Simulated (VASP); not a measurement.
Sr:

```
Sr
1.0
     4.12747    0.00000    0.00000
    -2.06374    3.57450    0.00000
     0.00000    0.00000    3.87983
Sr
1
Direct
  0.00000 0.00000 0.00000
```

This isn't the form of Sr at room conditions, which is fcc.

* Program: VASP 6.6.1
* Task: relaxation of cell and atoms
* Functional: PBE
* Potentials or basis: VASP PAW PBE potentials, release 64 (Sr_sv)
* Cutoff: 500 eV
* k mesh: 11 × 11 × 10
* Occupations: fermi-dirac, width 0.05 eV
* Spin: no spin polarisation

At the start: pressure -0.3 GPa; volume 57.24 Å³/atom.

Problem. Where does the relaxation end?

Solution. Over 5 steps the energy falls by 2.3 meV/atom and the volume is 55.12 Å³/atom (-3.7 %); space group P6/mmm (No. 191, to 0.1 Å) before and after.

Step by step:
```tsv
step	energy change (eV)	largest force (eV/Å)	pressure (GPa)	volume (Å³)
1	0.0000	0.0000	-0.32	57.24
2	-0.0016	0.0000	-0.19	56.30
3	-0.0023	0.0000	-0.02	55.21
4	-0.0023	0.0000	0.00	55.14
5	-0.0023	0.0000	0.00	55.12
```

Final structure:
```cif
data_structure
_symmetry_space_group_name_H-M 'P 1'
_symmetry_Int_Tables_number 1
_cell_length_a 4.0826
_cell_length_b 4.0826
_cell_length_c 3.8186
_cell_angle_alpha 90.000
_cell_angle_beta 90.000
_cell_angle_gamma 120.000
_cell_volume 55.12
loop_
_atom_site_label
_atom_site_type_symbol
_atom_site_fract_x
_atom_site_fract_y
_atom_site_fract_z
_atom_site_occupancy
Sr1 Sr 0.00000 0.00000 0.00000 1
```

Run time: the PBE cell relaxation behind this took 46 s of wall time on one MPI rank of Intel Xeon 8481C. Command: `mpirun -np 1 vasp_std > vasp.out`. The host was shared with other jobs, which can slow a run.
